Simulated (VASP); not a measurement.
# RbZnCl3 (Pm-3m) in VASP: single point with PBE

Aim: the single point of RbZnCl3 with PBE.

Everything below comes from runs of VASP 6.6.1. Logs are shortened: lines on timing, memory, paths and dates and some standing lists are left out, and cuts for length are marked.

**1. The cell of the first run**

It takes space group Pm-3m (No. 221, cubic). The conventional cell has a = 5.282 Å, b = 5.282 Å, c = 5.282 Å, α = 90.00°, β = 90.00°, γ = 90.00°. Within 4.9 Å of Rb (site symmetry m-3m) lie 12 Cl at 3.73 Å and 8 Zn at 4.57 Å. Within 3.5 Å of Zn (site symmetry m-3m) lie 6 Cl at 2.64 Å. Cl (site symmetry 4/mmm) has 2 Zn at 2.64 Å within 3.5 Å.

**2. Single point, PBE**

Contents of POSCAR:

```
RbZnCl3
1.0
    5.2818670000      0.0000000000      0.0000000000
    0.0000000000      5.2818670000      0.0000000000
    0.0000000000      0.0000000000      5.2818670000
Rb Zn Cl
1 1 3
Direct
    0.0000000000      0.0000000000      0.0000000000
    0.5000000000      0.5000000000      0.5000000000
    0.0000000000      0.5000000000      0.5000000000
    0.5000000000      0.0000000000      0.5000000000
    0.5000000000      0.5000000000      0.0000000000
```

Contents of INCAR.step1:

```
PREC = Accurate
ENCUT = 400
EDIFF = 1E-6
ISMEAR = -1
SIGMA = 0.1
LREAL = F
LASPH = T
NELM = 120
ALGO = Normal
ISIF = 2
LWAVE = F
LCHARG = T
GGA = PE
NBANDS = 29
GGA_COMPAT = F
NEDOS = 2001
LORBIT = 11
```

Contents of KPOINTS.step1:

```
regular mesh
0
Gamma
  5 5 5
```

Contents of INCAR.step2:

```
PREC = Accurate
ENCUT = 400
EDIFF = 1E-6
ISMEAR = -5
SIGMA = 0.1
LREAL = F
LASPH = T
NELM = 120
ALGO = Normal
ISIF = 2
LWAVE = F
LCHARG = F
GGA = PE
LORBIT = 10
NEDOS = 2001
ICHARG = 11
GGA_COMPAT = F
```

Contents of KPOINTS.step2:

```
regular mesh
0
Gamma
  8 8 8
```

Potentials or basis: VASP PAW PBE potentials, release 64 (Rb_sv, Zn, Cl).

Started as:

```sh
> cat potpaw_PBE.64/Rb_sv/POTCAR potpaw_PBE.64/Zn/POTCAR potpaw_PBE.64/Cl/POTCAR > POTCAR
> cp INCAR.step1 INCAR
> cp KPOINTS.step1 KPOINTS
> mpirun -np 1 vasp_std > vasp.out
> cp INCAR.step2 INCAR
> cp KPOINTS.step2 KPOINTS
> mpirun -np 1 vasp_std > vasp.out
```

OUTCAR:

```text
PREC = Accurate
   ENCUT = 400
   EDIFF = 1E-6
   ISMEAR = -5
   LREAL = F
   LASPH = T
   NELM = 120
   ISIF = 2
   GGA = PE
   LORBIT = 10
   ICHARG = 11

 ion  position               nearest neighbor table
   1  0.000  0.000  0.000-   3 3.73   4 3.73   5 3.73   3 3.73   4 3.73   3 3.73   5 3.73   3 3.73
                             4 3.73   5 3.73   4 3.73   5 3.73
   2  0.500  0.500  0.500-   3 2.64   4 2.64   5 2.64   5 2.64   4 2.64   3 2.64
   3  0.000  0.500  0.500-   2 2.64   2 2.64   1 3.73   1 3.73   1 3.73   1 3.73
   4  0.500  0.000  0.500-   2 2.64   2 2.64   1 3.73   1 3.73   1 3.73   1 3.73
   5  0.500  0.500  0.000-   2 2.64   2 2.64   1 3.73   1 3.73   1 3.73   1 3.73

  LATTYP: Found a simple cubic cell.
 ALAT       =     5.2818670000

  Lattice vectors:

 A1 = (   5.2818670000,   0.0000000000,   0.0000000000)
 A2 = (   0.0000000000,   5.2818670000,   0.0000000000)
 A3 = (   0.0000000000,   0.0000000000,   5.2818670000)

Analysis of symmetry for initial positions (statically):
=====================================================================
 Subroutine PRICEL returns:
 Original cell was already a primitive cell.

 Routine SETGRP: Setting up the symmetry group for a
 simple cubic supercell.

 Subroutine GETGRP returns: Found 48 space group operations
 (whereof 48 operations were pure point group operations)
 out of a pool of 48 trial point group operations.

The static configuration has the point symmetry O_h .

Analysis of symmetry for dynamics (positions and initial velocities):
=====================================================================
 Subroutine PRICEL returns:
 Original cell was already a primitive cell.

 Routine SETGRP: Setting up the symmetry group for a
 simple cubic supercell.

 Subroutine GETGRP returns: Found 48 space group operations
 (whereof 48 operations were pure point group operations)
 out of a pool of 48 trial point group operations.

The dynamic configuration has the point symmetry O_h .

 Subroutine INISYM returns: Found 48 space group operations
 (whereof 48 operations are pure point group operations),
 and found     1 'primitive' translations

----------------------------------------------------------------------------------------

                                     Primitive cell

  volume of cell :     147.3542

  direct lattice vectors                    reciprocal lattice vectors
     5.281867000  0.000000000  0.000000000     0.189326994  0.000000000  0.000000000
     0.000000000  5.281867000  0.000000000     0.000000000  0.189326994  0.000000000
[... 100 lines left out ...]
   ISYM   =      2    0-nonsym 1-usesym 2-fastsym
   POTIM  = 0.5000    time-step for ionic-motion
   TEBEG  =    0.0;   TEEND  =   0.0 temperature during run
   PSTRESS=    0.0 pullay stress
   NELECT =      42.0000    total number of electrons
   NUPDOWN=      -1.0000    fix difference up-down
   EMIN   =  10.00;   EMAX   =-10.00  energy-range for DOS
   EFERMI =   0.00;   METHOD = LEGACY
   ISMEAR =    -5;   SIGMA  =   0.10  broadening in eV -4-tet -1-fermi 0-gaus
   EFERMI_NEDOS =   21; number of points for ismear=-14 and -15
   IALGO  =     38    algorithm
   IMIX   =      4    mixing-type and parameters
     AMIX     =   0.40;   BMIX     =  1.00
     AMIX_MAG =   1.60;   BMIX_MAG =  1.00
  volume/ion in A,a.u.               =      29.47       198.88
  Fermi-wavevector in a.u.,A,eV,Ry     =   1.077384  2.035960 15.793044  1.160756
  Thomas-Fermi vector in A             =   2.213294
   LORBIT       =     10    0 simple, 1 ext, 2 COOP (PROOUT), +10 PAW based schemes
   GGA     = PE    functional components
   LHFCALC =     F    Hartree Fock is set to
   AEXX    =    0.0000 exact exchange contribution
   IVDW    =     0    specifies the selected vdW correction
   LEPSILON=     F    determine dielectric tensor
   LRPA    =     F    only Hartree local field effects (RPA)
 non-spin polarized calculation
 Fermi weights with tetrahedron method with Bloechl corrections
  energy-cutoff  :      400.00
  volume of cell :      147.35
 maximum number of plane-waves:      2721
 NGX is ok and might be reduce to    36

 number of electron      42.0000016 magnetization

 Free energy of the ion-electron system (eV)
  ---------------------------------------------------
  ext. energy  EPLUGINS =         0.00000000
  ---------------------------------------------------
  free energy    TOTEN  =       -14.33871545 eV

  energy without entropy =      -14.33871545  energy(sigma->0) =      -14.33871545

 E-fermi :  -1.1488     XC(G=0):  -7.9720

 val. band max:       -1.1567781613   @ k =   0.5000   0.5000   0.5000
 cond. band min:      -0.2937716170   @ k =   0.0000   0.0000   0.0000
 fundamental gap:      0.8630065443
 Fermi energy:        -1.1487652900

 k-point     1 :       0.0000    0.0000    0.0000
  band No.  band energies     occupation
      1     -25.5228      2.00000
      2     -14.3616      2.00000
      3     -13.7889      2.00000
      4     -13.7889      2.00000
      5      -9.6014      2.00000
      6      -9.6014      2.00000
[... 661 lines left out ...]
     24       6.1182      0.00000
     25       6.7880      0.00000

 [... further k-points ...]
[... 5 lines left out ...]
  --------------------------------------------------------------------------------------
  -------------------------------------------------------------------------------------
  Total       -3.5985055     -3.5985055     -3.5985055      0.0000000     -0.0000000      0.0000000
  in kB      -39.1264436    -39.1264436    -39.1264436      0.0000000     -0.0000000      0.0000000
  external PRESSURE =     -39.1264436 kB  Pullay stress =       0.0000000 kB

 VOLUME and BASIS-vectors are now :
 -----------------------------------------------------------------------------
  energy-cutoff  :      400.00
  volume of cell :      147.35
      direct lattice vectors                 reciprocal lattice vectors
     5.281867000  0.000000000  0.000000000     0.189326994  0.000000000  0.000000000
     0.000000000  5.281867000  0.000000000     0.000000000  0.189326994  0.000000000
     0.000000000  0.000000000  5.281867000     0.000000000  0.000000000  0.189326994

 POSITION                                       TOTAL-FORCE (eV/Angst)
 -----------------------------------------------------------------------------------
      0.00000      0.00000      0.00000         0.000000      0.000000      0.000000
      2.64093      2.64093      2.64093         0.000000      0.000000      0.000000
      0.00000      2.64093      2.64093         0.000000      0.000000      0.000000
      2.64093      0.00000      2.64093         0.000000      0.000000      0.000000
      2.64093      2.64093      0.00000         0.000000      0.000000      0.000000
 -----------------------------------------------------------------------------------
    total drift:                                0.000000      0.000000      0.000000

  FREE ENERGIE OF THE ION-ELECTRON SYSTEM (eV)
  ---------------------------------------------------
  free  energy   TOTEN  =       -14.3387154510 eV

  energy  without entropy=      -14.3387154510  energy(sigma->0) =      -14.33871545

 total charge

# of ion       s       p       d       tot
------------------------------------------
    1        1.933   5.357   0.010   7.300
    2        0.368   0.219   9.813  10.399
    3        1.595   3.504   0.000   5.099
    4        1.595   3.504   0.000   5.099
    5        1.595   3.504   0.000   5.099
--------------------------------------------------
tot          7.087  16.088   9.822  32.998
```

OUTCAR.step1:

```text
PREC = Accurate
   ENCUT = 400
   EDIFF = 1E-6
   ISMEAR = -1
   LREAL = F
   LASPH = T
   NELM = 120
   ISIF = 2
   GGA = PE
   LORBIT = 11

[... 537 lines left out ...]

  FREE ENERGIE OF THE ION-ELECTRON SYSTEM (eV)
  ---------------------------------------------------
  free  energy   TOTEN  =       -14.3387997276 eV

  energy  without entropy=      -14.3372806772  energy(sigma->0) =      -14.33804020

 total charge

# of ion       s       p       d       tot
------------------------------------------
    1        1.933   5.357   0.010   7.300
    2        0.368   0.219   9.813  10.400
    3        1.596   3.504   0.000   5.099
    4        1.596   3.504   0.000   5.099
    5        1.596   3.504   0.000   5.099
--------------------------------------------------
tot          7.087  16.088   9.822  32.998
```

OSZICAR.step1:

```text
N       E                     dE             d eps       ncg     rms          rms(c)
DAV:   1     0.288671898871E+03    0.28867E+03   -0.16218E+04   580   0.114E+03
DAV:   2     0.140567951759E+02   -0.27462E+03   -0.26303E+03   690   0.270E+02
DAV:   3    -0.147664297962E+02   -0.28823E+02   -0.28705E+02   673   0.957E+01
DAV:   4    -0.156008866965E+02   -0.83446E+00   -0.83325E+00   913   0.171E+01
DAV:   5    -0.156158507317E+02   -0.14964E-01   -0.14960E-01   806   0.189E+00    0.530E+00
DAV:   6    -0.144501603012E+02    0.11657E+01   -0.18168E+00   833   0.380E+01    0.412E+00
DAV:   7    -0.143469158895E+02    0.10324E+00   -0.12665E+00   720   0.592E+00    0.233E+00
DAV:   8    -0.143416398012E+02    0.52761E-02   -0.13518E-01   776   0.293E+00    0.609E-01
DAV:   9    -0.143381748784E+02    0.34649E-02   -0.23351E-02   798   0.207E+00    0.141E-01
DAV:  10    -0.143385357861E+02   -0.36091E-03   -0.32355E-03   739   0.470E-01    0.787E-02
DAV:  11    -0.143388166163E+02   -0.28083E-03   -0.49629E-04   704   0.180E-01    0.252E-02
DAV:  12    -0.143387987619E+02    0.17854E-04   -0.17281E-04   780   0.137E-01    0.701E-03
DAV:  13    -0.143388003592E+02   -0.15974E-05   -0.13199E-05   696   0.272E-02    0.431E-03
DAV:  14    -0.143387997276E+02    0.63164E-06   -0.12903E-06   578   0.615E-03
   1 F= -.14338800E+02 E0= -.14338040E+02  d E =-.151905E-02
```

Run time: 2.3 min. Hardware: 1 thread of AMD EPYC 7R13, shared host; peak memory 0.21 GiB.

Results:

- Valence electrons inside the program's atomic spheres: Rb 7.30; Zn 10.40; Cl 5.10

Levels at points of the mesh, in eV from the valence-band top:
| k point | band 19 | band 20 | band 21 | band 22 | band 23 | band 24 |
| --- | --- | --- | --- | --- | --- | --- |
| (0.00, 0.00, 0.00) | -0.36 | -0.36 | -0.36 | 0.86 | 5.55 | 7.10 |
| (0.50, 0.00, 0.00) | -0.70 | -0.48 | -0.48 | 3.30 | 7.14 | 7.72 |
| (0.50, 0.50, 0.00) | -0.78 | -0.32 | -0.01 | 4.81 | 6.86 | 6.86 |
| (0.50, 0.50, 0.50) | 0.00 | 0.00 | 0.00 | 6.01 | 6.01 | 6.01 |
